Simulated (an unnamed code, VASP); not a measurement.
# Yb in VASP and in the unnamed code

```
Yb
1.0
     0.00000    2.60966    2.60966
     2.60966    0.00000    2.60966
     2.60966    2.60966    0.00000
Yb
1
Cartesian
  0.0000 0.0000 0.0000
```

Alike in both runs: task single point; functional r2SCAN; k mesh 10 × 10 × 10; occupations gaussian, width 0.03 eV; no spin polarisation.

|  | VASP | unnamed code |
| --- | --- | --- |
| version | VASP 6.6.1 | unnamed code |
| potentials or method | VASP PAW PBE potentials, release 64 (Yb) | plane waves (500 eV) with PAW, scalar-relativistic |
| plane-wave cutoff (eV) | 520 | 500 |
| valence electrons in the cell | 24 | 24 |

VASP gave:

```
pressure (GPa) : -0.5
```

Task: Estimate the unnamed code's values.

Result: Pressure (GPa): -0.3.

VASP's potentials were made for PBE, not for r2SCAN. The functional is the same, so the differences come from potentials, cutoffs and numerics.

Spin-orbit coupling is off throughout.

Run times:

- unnamed code: 3.9 s of wall time on 2 threads of an Arm Neoverse V2, started by `dft run input.yaml --threads 2 --pin off --max-ram 5120MiB --backend cpu --events-out ev --progress --plain --runs-dir out`.

Each time is that of a single run on a shared host, so it is rough. A run may also have computed things that aren't shown. The unnamed code was a development build.
